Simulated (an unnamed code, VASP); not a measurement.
**Al3Cu in VASP and in the unnamed code**

```
CELL_PARAMETERS angstrom
2.77841 0.00000 0.00000
0.00000 2.77841 0.00000
0.00000 0.00000 7.51340
ATOMIC_POSITIONS crystal
Al 0.00000 0.00000 0.50000
Al 0.50000 0.50000 0.22612
Al 0.50000 0.50000 0.77388
Cu 0.00000 0.00000 0.00000
```

Alike in both runs: task single point; functional PBEsol; k mesh 16 × 16 × 6; occupations gaussian, width 0.2 eV; no spin polarisation.

|  | VASP | unnamed code |
| --- | --- | --- |
| version | VASP 6.6.1 | unnamed code |
| potentials or method | VASP PAW PBE potentials, release 64 (Al, Cu) | scalar-relativistic, plane waves, PAW |
| plane-wave cutoff (eV) | 520 | 420 |
| valence electrons in the cell | 20 | 28 |

The unnamed code gave:

| Item | Value |
| --- | --- |
| gap on the k mesh at the Fermi level (eV) | none |
| pressure (GPa) | 1.0 |
| traceless stress, the component that is largest in VASP (GPa) | 0.52 |
| rms of the force components (eV/Å) | 0.087 |

Task: What did VASP give for the same quantities?

Result: gap on the k mesh at the Fermi level (eV): none; pressure (GPa): 1.2; traceless stress, the component that is largest in VASP (GPa): 0.51; rms of the force components (eV/Å): 0.078.

VASP's potentials were made for PBE, not for PBEsol. Atom by atom the forces differ by 0.009 eV/Å (rms over components). A gap of «none» marks a metal or a gap that the smearing closes. VASP's potentials hold 20 valence electrons a cell and the unnamed code's 28, so a difference there can come from the potentials and not from the codes.

Run times:

|  | VASP | unnamed code |
| --- | --- | --- |
| wall time | not given | 15 s |
| run on | 1 core | 1 thread |
| processor | Intel Xeon Platinum 8375C (Ice Lake) | Intel Xeon Platinum 8259CL (Skylake/Cascade Lake) |
| launch command | `mpirun -np 1 vasp_std > vasp.out` | `dft run input.yaml --threads 1 --pin off --max-ram 2560MiB --backend cpu --events-out ev --progress --plain --runs-dir out` |

Each run was timed once on a shared host, so it is rough. A run may also have computed things that aren't shown. The unnamed code was a development build. These times show the scale of the cost.
